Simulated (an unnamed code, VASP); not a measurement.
**One calculation of SiO2, two programs**

File POSCAR:

```
SiO2
1.0
    3.0887916659      0.0000000000      0.0000000000
    0.0000000000      3.0887916659      0.0000000000
    0.0000000000      0.0000000000      4.4928054746
Si O
2 4
Direct
    0.5000000000      0.5000000000      0.5000000000
    0.0000000000      0.0000000000      0.0000000000
    0.0000000000      0.5000000000      0.6961635351
    0.5000000000      0.0000000000      0.8038364649
    0.5000000000      0.0000000000      0.3038364649
    0.0000000000      0.5000000000      0.1961635351
```

File INCAR.step1:

```
PREC = Accurate
ENCUT = 520
ISMEAR = 0
SIGMA = 0.1
LREAL = False
LASPH = True
NELM = 60
NBANDS = 25
GGA = PE
ALGO = Normal
EDIFF = 1E-4
LWAVE = True
LCHARG = False
```

The input INCAR.step2:

```
PREC = Accurate
ENCUT = 520
EDIFF = 1E-6
ISMEAR = 0
SIGMA = 0.1
LREAL = False
LASPH = True
NELM = 60
ALGO = Normal
ISIF = 2
LWAVE = False
LCHARG = True
METAGGA = R2SCAN
LMIXTAU = True
LELF = True
LVHAR = True
NBANDS = 25
ISTART = 1
```

Contents of KPOINTS:

```
Automatic mesh
0
Gamma
  6 6 4
```

Input for the unnamed code:

```yaml
crystal:
  lattice:
    - [3.0887916659, 0.0, 0.0]
    - [0.0, 3.0887916659, 0.0]
    - [0.0, 0.0, 4.4928054746]
  atoms:
    - { symbol: Si, position: [0.5, 0.5, 0.5] }
    - { symbol: Si, position: [0.0, 0.0, 0.0] }
    - { symbol: O, position: [0.0, 0.5, 0.6961635351] }
    - { symbol: O, position: [0.5, 0.0, 0.8038364649] }
    - { symbol: O, position: [0.5, 0.0, 0.3038364649] }
    - { symbol: O, position: [0.0, 0.5, 0.1961635351] }
basis:
  ecutwfc: 500
kpoints:
  mp_grid: { grid: [6, 6, 4] }
hamiltonian:
  xc: r2scan
scf:
  occupations: { method: gaussian, width: 0.1 }
output:
  forces: true
  stress: true
  eigenvalues: true
```

Alike in both runs: task single point; functional r2SCAN; k mesh 6 × 6 × 4; occupations gaussian, width 0.1 eV; no spin polarisation.

|  | VASP | unnamed code |
| --- | --- | --- |
| version | VASP 6.6.1 | unnamed code |
| potentials or method | VASP PAW PBE potentials, release 64 (Si, O) | scalar-relativistic, plane waves, PAW |
| plane-wave cutoff (eV) | 520 | 500 |
| valence electrons in the cell | 32 | 32 |

|  | VASP | unnamed code | unnamed code less VASP |
| --- | --- | --- | --- |
| gap on the k mesh at the Fermi level (eV) | 4.46 | 4.50 | +0.041 |
| least direct gap on the mesh (eV) | 4.52 | 4.56 | +0.041 |
| pressure (GPa) | 27.0 | 26.6 | -0.45 |
| traceless stress, the component that is largest in VASP (GPa) | 22.09 | 22.14 | +0.049 |
| rms of the force components (eV/Å) | 1.282 | 1.291 | +0.0087 |

VASP's potentials were made for PBE, not for r2SCAN. Atom by atom the forces differ by 0.009 eV/Å (rms over components).

Cost of the runs:

|  | unnamed code | VASP |
| --- | --- | --- |
| wall time | 2.3 s | not given |
| run on | 1 thread | 1 core |
| processor | Intel Xeon 6975P-C (Granite Rapids) | AMD EPYC 7R43 (Zen 3) |
| launch command | `dft run input.yaml --threads 1 --pin off --max-ram 2560MiB --backend cpu --events-out ev --progress --plain --runs-dir out` | `mpirun -np 1 vasp_std > vasp.out` |

Each time is that of a single run on a host shared with other jobs, which can slow it. A run may also have computed things that aren't shown. The unnamed code was a development build. These times show the scale of the cost.
